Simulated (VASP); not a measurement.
The system is NiGe.

```
Ge Ni
1.0
     2.68265    0.00000    0.00000
     0.00000    2.68265    0.00000
     0.00000    0.00000    2.68265
Ge Ni
1 1
Direct
  0.50000 0.50000 0.50000
  0.00000 0.00000 0.00000
```

| Item | Value |
| --- | --- |
| Program | VASP 6.6.1 |
| Task | relaxation of cell and atoms |
| Functional | PBEsol |
| Potentials or basis | VASP PAW PBE potentials, release 64 (Ge_d, Ni) |
| Cutoff | 600 eV |
| k mesh | 8 × 8 × 8 |
| Occupations | gaussian, width 0.1 eV |
| Spin | no spin polarisation |

At the start: pressure 76.5 GPa; volume 9.65 Å³/atom.

Q: Where does the relaxation end?

A: Over 5 steps the energy falls by 544.3 meV/atom and the volume is 12.58 Å³/atom (+30.3 %); space group Pm-3m (No. 221, to 0.1 Å) before and after.

Step by step:
```
step  energy change (eV)  largest force (eV/Å)  pressure (GPa)  volume (Å³)
   1              0.0000                0.0000           76.48        19.31
   2             -0.0663                0.0000          -23.42        35.25
   3             -1.0854                0.0000           -2.50        25.58
   4             -1.0883                0.0000           -0.77        25.30
   5             -1.0886                0.0000            0.07        25.17
```

Final structure:
```
Ge Ni
1.0
     2.93044    0.00000    0.00000
     0.00000    2.93044    0.00000
     0.00000    0.00000    2.93044
Ge Ni
1 1
Direct
  0.50000 0.50000 0.50000
  0.00000 0.00000 0.00000
```

Caveat: the volume moved by over 15 % at a fixed basis, so the end points are rough; the PAW data sets were made with another functional, which shifts forces and pressure a little.

Timing: the PBEsol cell relaxation behind this (2 atoms in its input) took 50 s on one MPI rank of Intel Xeon Platinum 8259CL (Skylake/Cascade Lake). Launch command: `mpirun -np 1 vasp_std > vasp.out`. The host was shared, so the time is rough.
